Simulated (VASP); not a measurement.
# Na3AlO3 in VASP: further runs, part 2 of 2

VASP 6.6.1.

## 3. Single point, PBE

This run uses another cell than the first one, of 15.19 Å³/atom.

Input file INCAR:

```
SYSTEM = Na3AlO3
PREC     = Accurate       ! precision mode
ENCUT    = 600            ! plane-wave cutoff, eV
EDIFF    = 1E-6           ! SCF threshold, eV
ISMEAR   = 0              ! smearing method
SIGMA    = 0.15           ! smearing width, eV
LREAL    = .False.        ! projectors in reciprocal space
LASPH    = .True.         ! aspherical terms in the spheres
NELM     = 120            ! most SCF steps
ALGO     = Normal         ! electronic algorithm
ISIF     = 2              ! what is computed and relaxed
LWAVE    = .False.        ! write WAVECAR
LCHARG   = .True.         ! write CHGCAR
GGA      = PE             ! functional
LELF     = .True.         ! ELF
LVHAR    = .True.       
NBANDS   = 30             ! bands
GGA_COMPAT= .False.
```

Input file KPOINTS:

```
regular mesh
0
Gamma
  4 4 2
  0 0 0
```

Input file POSCAR:

```
Na3AlO3
1.0
    3.3427842149      0.0000000000      0.0000000000
    0.0000000000      3.3463579855      0.0000000000
    0.0000000000      0.0000000000      9.5041289029
Na Al O
3 1 3
Direct
    0.0000000000      0.0000000000      0.0000000000
    0.5000000000      0.5000000000      0.2394405196
    0.5000000000      0.5000000000      0.7605594804
    0.0000000000      0.0000000000      0.5000000000
    0.5000000000      0.5000000000      0.0000000000
    0.0000000000      0.0000000000      0.3243368428
    0.0000000000      0.0000000000      0.6756631572
```

Potentials or basis: VASP PAW PBE potentials, release 64 (Na_pv, Al, O).

Run with:

```
cat potpaw_PBE.64/Na_pv/POTCAR potpaw_PBE.64/Al/POTCAR potpaw_PBE.64/O/POTCAR > POTCAR
mpirun -np 1 vasp_std > vasp.out
```

OUTCAR:

```text
SYSTEM = Na3AlO3
   PREC = Accurate
   ENCUT = 600
   EDIFF = 1E-6
   ISMEAR = 0
   LREAL = .False.
   LASPH = .True.
   NELM = 120
   ISIF = 2
   GGA = PE

 ion  position               nearest neighbor table
   1  0.000  0.000  0.000-   5 2.36   5 2.36   5 2.36   5 2.36
   2  0.500  0.500  0.239-   5 2.28
   3  0.500  0.500  0.761-   5 2.28
   4  0.000  0.000  0.500-   6 1.67   7 1.67
   5  0.500  0.500  0.000-   2 2.28   3 2.28   1 2.36   1 2.36   1 2.36   1 2.36
   6  0.000  0.000  0.324-   4 1.67
   7  0.000  0.000  0.676-   4 1.67

  LATTYP: Found a simple orthorhombic cell.
 ALAT       =     3.3427842149
 B/A-ratio  =     1.0010691000
 C/A-ratio  =     2.8431775107

  Lattice vectors:

 A1 = (   3.3427842149,   0.0000000000,   0.0000000000)
 A2 = (   0.0000000000,   3.3463579855,   0.0000000000)
 A3 = (   0.0000000000,   0.0000000000,   9.5041289029)

Analysis of symmetry for initial positions (statically):
=====================================================================
 Subroutine PRICEL returns:
 Original cell was already a primitive cell.

 Routine SETGRP: Setting up the symmetry group for a
 simple orthorhombic supercell.

 Subroutine GETGRP returns: Found  8 space group operations
 (whereof  8 operations were pure point group operations)
 out of a pool of  8 trial point group operations.

The static configuration has the point symmetry D_2h.

Analysis of symmetry for dynamics (positions and initial velocities):
=====================================================================
 Subroutine PRICEL returns:
 Original cell was already a primitive cell.

 Routine SETGRP: Setting up the symmetry group for a
 simple orthorhombic supercell.

 Subroutine GETGRP returns: Found  8 space group operations
 (whereof  8 operations were pure point group operations)
 out of a pool of  8 trial point group operations.

The dynamic configuration has the point symmetry D_2h.

 Subroutine INISYM returns: Found  8 space group operations
 (whereof  8 operations are pure point group operations),
 and found     1 'primitive' translations

----------------------------------------------------------------------------------------

                                     Primitive cell

  volume of cell :     106.3146

  direct lattice vectors                    reciprocal lattice vectors
     3.342784215  0.000000000  0.000000000     0.299151825  0.000000000  0.000000000
     0.000000000  3.346357986  0.000000000     0.000000000  0.298832344  0.000000000
     0.000000000  0.000000000  9.504128903     0.000000000  0.000000000  0.105217428

  length of vectors
     3.342784215  3.346357986  9.504128903     0.299151825  0.298832344  0.105217428

  position of ions in fractional coordinates (direct lattice)
     0.000000000  0.000000000  0.000000000
     0.500000000  0.500000000  0.239440520
     0.500000000  0.500000000  0.760559480
     0.000000000  0.000000000  0.500000000
     0.500000000  0.500000000  0.000000000
     0.000000000  0.000000000  0.324336843
     0.000000000  0.000000000  0.675663157

  ion indices of the primitive-cell ions
   primitive index   ion index
                 1           1
                 2           2
                 3           3
[... 34 lines left out ...]
  0.250000  0.000000  0.000000      2.000000
  0.500000  0.000000  0.000000      1.000000
  0.000000  0.250000  0.000000      2.000000
  0.250000  0.250000  0.000000      4.000000
  0.500000  0.250000  0.000000      2.000000
[... 10 lines left out ...]
  0.250000  0.500000  0.500000      2.000000
  0.500000  0.500000  0.500000      1.000000
   k-points           NKPTS =     18   k-points in BZ     NKDIM =     18   number of bands    NBANDS=     30
   number of dos      NEDOS =    301   number of ions     NIONS =      7
   total plane-waves  NPLWV =  62720
   dimension x,y,z NGX =    28 NGY =   28 NGZ =   80
   dimension x,y,z NGXF=    56 NGYF=   56 NGZF=  160
   ions per type =               3   1   3
   NGX,Y,Z   is equivalent  to a cutoff of  13.93, 13.91, 13.99 a.u.
   NGXF,Y,Z  is equivalent  to a cutoff of  27.85, 27.82, 27.99 a.u.
 SYSTEM =  Na3AlO3
   PREC   = accura    normal or accurate (medium, high low for compatibility)
   ISTART =      0    job   : 0-new  1-cont  2-samecut
   ICHARG =      2    charge: 1-file 2-atom 10-const
   ISPIN  =      1    spin polarized calculation?
   LNONCOLLINEAR =      F non collinear calculations
   LSORBIT =      F    spin-orbit coupling
   LASPH  =      T    aspherical Exc in radial PAW
   ENCUT  =  600.0 eV  44.10 Ry    6.64 a.u.   6.68  6.68 18.98*2*pi/ulx,y,z
   NELM   =    120;   NELMIN=  2; NELMDL= -5     # of ELM steps
   EDIFF  = 0.1E-05   stopping-criterion for ELM
   LREAL  =      F    real-space projection
   EDIFFG = 0.1E-04   stopping-criterion for IOM
   NSW    =      0    number of steps for IOM
   IBRION =     -1    ionic relax: 0-MD 1-quasi-New 2-CG
   NFREE  =      0    steps in history (QN), initial steepest desc. (CG)
   ISIF   =      2    stress and relaxation
   ISYM   =      2    0-nonsym 1-usesym 2-fastsym
   POTIM  = 0.5000    time-step for ionic-motion
   TEBEG  =    0.0;   TEEND  =   0.0 temperature during run
   PSTRESS=    0.0 pullay stress
   NELECT =      42.0000    total number of electrons
   NUPDOWN=      -1.0000    fix difference up-down
   EMIN   =  10.00;   EMAX   =-10.00  energy-range for DOS
   EFERMI =   0.00;   METHOD = LEGACY
   ISMEAR =     0;   SIGMA  =   0.15  broadening in eV -4-tet -1-fermi 0-gaus
   EFERMI_NEDOS =   21; number of points for ismear=-14 and -15
   IALGO  =     38    algorithm
   IMIX   =      4    mixing-type and parameters
     AMIX     =   0.40;   BMIX     =  1.00
     AMIX_MAG =   1.60;   BMIX_MAG =  1.00
  volume/ion in A,a.u.               =      15.19       102.49
  Fermi-wavevector in a.u.,A,eV,Ry     =   1.201232  2.269999 19.632641  1.442958
  Thomas-Fermi vector in A             =   2.337046
   LORBIT       =      0    0 simple, 1 ext, 2 COOP (PROOUT), +10 PAW based schemes
   GGA     = PE    functional components
   LHFCALC =     F    Hartree Fock is set to
   AEXX    =    0.0000 exact exchange contribution
   IVDW    =     0    specifies the selected vdW correction
   LEPSILON=     F    determine dielectric tensor
   LRPA    =     F    only Hartree local field effects (RPA)
 non-spin polarized calculation
 Gauss-broadening in eV      SIGMA  =   0.15
  energy-cutoff  :      600.00
  volume of cell :      106.31
 maximum number of plane-waves:      3572
 NGX is ok and might be reduce to    28
   NGX = 13   NGY = 13   NGZ = 37

 number of electron      42.0000012 magnetization

 Free energy of the ion-electron system (eV)
  ---------------------------------------------------
  ext. energy  EPLUGINS =         0.00000000
  ---------------------------------------------------
  free energy    TOTEN  =       -32.52726466 eV

  energy without entropy =      -32.46628426  energy(sigma->0) =      -32.49677446

 E-fermi :   1.3320     XC(G=0):  -8.7434

 val. band max:        1.3313184951   @ k =   0.0000   0.0000   0.5000
 cond. band min:       1.3333708012   @ k =   0.0000   0.0000   0.0000
 fundamental gap:      0.0020523061
 Fermi energy:         1.3319565046

 k-point     1 :       0.0000    0.0000    0.0000
  band No.  band energies     occupation
      1     -20.8140      2.00000
      2     -20.8007      2.00000
      3     -20.7919      2.00000
      4     -20.7918      2.00000
      5     -20.7913      2.00000
      6     -20.7912      2.00000
[... 583 lines left out ...]
     29      10.3010      0.00000
     30      10.8430      0.00000

------------------------ aborting loop because EDIFF is reached ----------------------------------------

  FORCE on cell =-STRESS in cart. coord.  units (eV):
  Direction    XX          YY          ZZ          XY          YZ          ZX
  --------------------------------------------------------------------------------------
  -------------------------------------------------------------------------------------
  Total       -0.1019155     -0.1226389      0.3619569      0.0000000      0.0000000      0.0000000
  in kB       -1.5358814     -1.8481869      5.4547446      0.0000000      0.0000000      0.0000000
  external PRESSURE =       0.6902255 kB  Pullay stress =       0.0000000 kB

 VOLUME and BASIS-vectors are now :
 -----------------------------------------------------------------------------
  energy-cutoff  :      600.00
  volume of cell :      106.31
      direct lattice vectors                 reciprocal lattice vectors
     3.342784215  0.000000000  0.000000000     0.299151825  0.000000000  0.000000000
     0.000000000  3.346357986  0.000000000     0.000000000  0.298832344  0.000000000
     0.000000000  0.000000000  9.504128903     0.000000000  0.000000000  0.105217428

 POSITION                                       TOTAL-FORCE (eV/Angst)
 -----------------------------------------------------------------------------------
      0.00000      0.00000      0.00000         0.000000      0.000000      0.000000
      1.67139      1.67318      2.27567         0.000000     -0.000000      0.017567
      1.67139      1.67318      7.22846         0.000000     -0.000000     -0.017567
      0.00000      0.00000      4.75206         0.000000      0.000000      0.000000
      1.67139      1.67318      0.00000         0.000000      0.000000      0.000000
      0.00000      0.00000      3.08254         0.000000      0.000000     -0.090842
      0.00000      0.00000      6.42159         0.000000      0.000000      0.090842
 -----------------------------------------------------------------------------------
    total drift:                                0.000000      0.000000     -0.000000

  FREE ENERGIE OF THE ION-ELECTRON SYSTEM (eV)
  ---------------------------------------------------
  free  energy   TOTEN  =       -32.5272646648 eV

  energy  without entropy=      -32.4662842581  energy(sigma->0) =      -32.49677446
```

It used 77 s of CPU time on 1 thread of Intel Xeon 8481C (shared host).

What came out:

| Quantity | Value |
| --- | --- |
| Free energy | -32.5273 eV |
| Pressure | 0.1 GPa |
| Largest force | 0.091 eV/Å |
| Band gap on the k mesh | zero (bands 21 and 22 overlap by 0.01 eV) |

Forces on the atoms (eV/Å):
```
Na   0.000  0.000  0.000
Na   0.000  0.000  0.018
Na   0.000  0.000 -0.018
Al   0.000  0.000  0.000
O    0.000  0.000  0.000
O    0.000  0.000 -0.091
O    0.000  0.000  0.091
```

Stress tensor (GPa, compression positive):
```
-0.15  0.00  0.00
 0.00 -0.18  0.00
 0.00  0.00  0.55
```

Caveat: the k points lie up to 0.47 Å⁻¹ apart; semilocal functionals underestimate gaps, and a narrow one can read as zero.

## 4. Single point, PBE

This run uses another cell than the first one, of 15.20 Å³/atom.

Input file INCAR:

```
SYSTEM = Na3AlO3
PREC     = Accurate       ! precision mode
ENCUT    = 600            ! plane-wave cutoff, eV
EDIFF    = 1E-6           ! SCF threshold, eV
ISMEAR   = 0              ! smearing method
SIGMA    = 0.15           ! smearing width, eV
LREAL    = .FALSE.        ! projectors in reciprocal space
LASPH    = .TRUE.         ! aspherical terms in the spheres
NELM     = 120            ! most SCF steps
ALGO     = Normal         ! electronic algorithm
ISIF     = 2              ! what is computed and relaxed
LWAVE    = .FALSE.        ! write WAVECAR
LCHARG   = .FALSE.        ! write CHGCAR
GGA      = PE             ! functional
NBANDS   = 30             ! bands
GGA_COMPAT= .FALSE.
```

Input file KPOINTS:

```
Automatic mesh
0
G
  4 4 2
  0 0 0
```

Input file POSCAR:

```
Na3AlO3
1.0
    3.3424705357      0.0000000000      0.0000000000
    0.0000000000      3.3424705357      0.0000000000
    0.0000000000      0.0000000000      9.5218945797
Na Al O
3 1 3
Direct
    0.5000000000      0.5000000000      0.2395285661
    0.5000000000      0.5000000000      0.7604714339
    0.0000000000      0.0000000000      0.0000000000
    0.0000000000      0.0000000000      0.5000000000
    0.0000000000      0.0000000000      0.3246214842
    0.0000000000      0.0000000000      0.6753785158
    0.5000000000      0.5000000000      0.0000000000
```

Potentials or basis: VASP PAW PBE potentials, release 64 (Na_pv, Al, O).

Run with:

```
cat potpaw_PBE.64/Na_pv/POTCAR potpaw_PBE.64/Al/POTCAR potpaw_PBE.64/O/POTCAR > POTCAR
mpirun -np 1 vasp_std > vasp.out
```

OUTCAR:

```text
SYSTEM = Na3AlO3
   PREC = Accurate
   ENCUT = 600
   EDIFF = 1E-6
   ISMEAR = 0
   LREAL = .FALSE.
   LASPH = .TRUE.
   NELM = 120
   ISIF = 2
   GGA = PE

 ion  position               nearest neighbor table
   1  0.500  0.500  0.240-   7 2.28
   2  0.500  0.500  0.760-   7 2.28
   3  0.000  0.000  0.000-   7 2.36   7 2.36   7 2.36   7 2.36
   4  0.000  0.000  0.500-   5 1.67   6 1.67
   5  0.000  0.000  0.325-   4 1.67
   6  0.000  0.000  0.675-   4 1.67
   7  0.500  0.500  0.000-   1 2.28   2 2.28   3 2.36   3 2.36   3 2.36   3 2.36

  LATTYP: Found a simple tetragonal cell.
 ALAT       =     3.3424705357
 C/A-ratio  =     2.8487594664

  Lattice vectors:

 A1 = (   3.3424705357,   0.0000000000,   0.0000000000)
 A2 = (   0.0000000000,   3.3424705357,   0.0000000000)
 A3 = (   0.0000000000,   0.0000000000,   9.5218945797)

Analysis of symmetry for initial positions (statically):
=====================================================================
 Subroutine PRICEL returns:
 Original cell was already a primitive cell.

 Routine SETGRP: Setting up the symmetry group for a
 simple tetragonal supercell.

 Subroutine GETGRP returns: Found 16 space group operations
 (whereof 16 operations were pure point group operations)
 out of a pool of 16 trial point group operations.

The static configuration has the point symmetry D_4h.

Analysis of symmetry for dynamics (positions and initial velocities):
=====================================================================
 Subroutine PRICEL returns:
 Original cell was already a primitive cell.

 Routine SETGRP: Setting up the symmetry group for a
 simple tetragonal supercell.

 Subroutine GETGRP returns: Found 16 space group operations
 (whereof 16 operations were pure point group operations)
 out of a pool of 16 trial point group operations.
[... 118 lines left out ...]
     AMIX_MAG =   1.60;   BMIX_MAG =  1.00
  volume/ion in A,a.u.               =      15.20       102.56
  Fermi-wavevector in a.u.,A,eV,Ry     =   1.200987  2.269537 19.624642  1.442370
  Thomas-Fermi vector in A             =   2.336808
   LORBIT       =      0    0 simple, 1 ext, 2 COOP (PROOUT), +10 PAW based schemes
   GGA     = PE    functional components
   LHFCALC =     F    Hartree Fock is set to
   AEXX    =    0.0000 exact exchange contribution
   IVDW    =     0    specifies the selected vdW correction
   LEPSILON=     F    determine dielectric tensor
   LRPA    =     F    only Hartree local field effects (RPA)
 non-spin polarized calculation
 Gauss-broadening in eV      SIGMA  =   0.15
  energy-cutoff  :      600.00
  volume of cell :      106.38
 maximum number of plane-waves:      3571
 NGX is ok and might be reduce to    28
   NGX = 13   NGY = 13   NGZ = 39

 number of electron      42.0000012 magnetization

 Free energy of the ion-electron system (eV)
  ---------------------------------------------------
  ext. energy  EPLUGINS =         0.00000000
  ---------------------------------------------------
  free energy    TOTEN  =       -32.52762785 eV

  energy without entropy =      -32.46665566  energy(sigma->0) =      -32.49714175

 E-fermi :   1.3306     XC(G=0):  -8.7404

 val. band max:        1.3213486067   @ k =   0.2500   0.0000   0.5000
 cond. band min:       1.3310797240   @ k =   0.0000   0.0000   0.0000
 fundamental gap:      0.0097311173
 Fermi energy:         1.3306020341

 k-point     1 :       0.0000    0.0000    0.0000
  band No.  band energies     occupation
      1     -20.8232      2.00000
      2     -20.8102      2.00000
      3     -20.8014      2.00000
      4     -20.8014      2.00000
      5     -20.8009      2.00000
      6     -20.8009      2.00000
[... 385 lines left out ...]
     29      10.2891      0.00000
     30      10.8315      0.00000

------------------------ aborting loop because EDIFF is reached ----------------------------------------

  FORCE on cell =-STRESS in cart. coord.  units (eV):
  Direction    XX          YY          ZZ          XY          YZ          ZX
  --------------------------------------------------------------------------------------
  -------------------------------------------------------------------------------------
  Total       -0.0970034     -0.0970034      0.2334757      0.0000000     -0.0000000      0.0000000
  in kB       -1.4609622     -1.4609622      3.5163632      0.0000000     -0.0000000      0.0000000
  external PRESSURE =       0.1981463 kB  Pullay stress =       0.0000000 kB

 VOLUME and BASIS-vectors are now :
 -----------------------------------------------------------------------------
  energy-cutoff  :      600.00
  volume of cell :      106.38
      direct lattice vectors                 reciprocal lattice vectors
     3.342470536  0.000000000  0.000000000     0.299179900  0.000000000  0.000000000
     0.000000000  3.342470536  0.000000000     0.000000000  0.299179900  0.000000000
     0.000000000  0.000000000  9.521894580     0.000000000  0.000000000  0.105021117

 POSITION                                       TOTAL-FORCE (eV/Angst)
 -----------------------------------------------------------------------------------
      1.67124      1.67124      2.28077        -0.000000      0.000000      0.010571
      1.67124      1.67124      7.24113        -0.000000      0.000000     -0.010571
      0.00000      0.00000      0.00000        -0.000000      0.000000     -0.000000
      0.00000      0.00000      4.76095        -0.000000      0.000000     -0.000000
      0.00000      0.00000      3.09101        -0.000000     -0.000000     -0.083332
      0.00000      0.00000      6.43088         0.000000     -0.000000      0.083332
      1.67124      1.67124      0.00000        -0.000000      0.000000     -0.000000
 -----------------------------------------------------------------------------------
    total drift:                                0.000000      0.000000     -0.000000

  FREE ENERGIE OF THE ION-ELECTRON SYSTEM (eV)
  ---------------------------------------------------
  free  energy   TOTEN  =       -32.5276278454 eV

  energy  without entropy=      -32.4666556626  energy(sigma->0) =      -32.49714175
```

stdout:

```text
POSCAR found type information on POSCAR NaAlO
 POSCAR found :  3 types and       7 ions
 scaLAPACK will be used
 LDA part: xc-table for (Slater+PW92), standard interpolation
 POSCAR, INCAR and KPOINTS ok, starting setup
 FFT: planning ... GRIDC
 FFT: planning ... GRID_SOFT
 FFT: planning ... GRID
 WAVECAR not read
 entering main loop
```

Run time: 1.8 min. Hardware: 1 thread of Intel Xeon 8481C, shared host; peak memory 0.25 GiB.

What came out:

```yaml
Free_energy: -32.5276 eV
Pressure: 0.0 GPa
Largest_force: 0.083 eV/Å
Band_gap_on_the_k_mesh: zero (bands 21 and 22 overlap by 0.01 eV)
```

Forces in eV/Å, atoms in the order of the input:
```
Na   0.000  0.000  0.011
Na   0.000  0.000 -0.011
Na   0.000  0.000  0.000
Al   0.000  0.000  0.000
O    0.000  0.000 -0.083
O    0.000  0.000  0.083
O    0.000  0.000  0.000
```

Caveat: the k points lie up to 0.47 Å⁻¹ apart; semilocal functionals underestimate gaps, and a narrow one can read as zero.

## 5. Summary

| cell | k mesh | gap on the mesh (eV) | pressure (GPa) | largest force (eV/Å) |
| --- | --- | --- | --- | --- |
| a = 4.774, b = 4.774, c = 7.336 Å, 7 atoms, atomic positions A | 3 × 3 × 2 | 0.05 | 0.5 | 0.13 |
| a = 3.343, b = 3.346, c = 9.504 Å, 7 atoms, atomic positions B | 4 × 4 × 2 | none | 0.1 | 0.09 |
| a = 3.342, b = 3.342, c = 9.522 Å, 7 atoms, atomic positions C | 4 × 4 × 2 | none | 0.0 | 0.08 |

Alike in all rows: task single point; level PBE; potentials or basis VASP PAW PBE potentials, release 64 (Na_pv, Al, O); no spin polarisation; cutoff (eV) 600; smearing gaussian 0.15 eV.

Caveats: all runs use coarse meshes; semilocal functionals underestimate gaps, and a narrow one can read as zero; the smearing spreads over this small gap (at least some runs).

Absolute energies hang on the potentials; compare differences alone.

The gap in the log of VASP goes by the Fermi energy; the results here count the filled bands.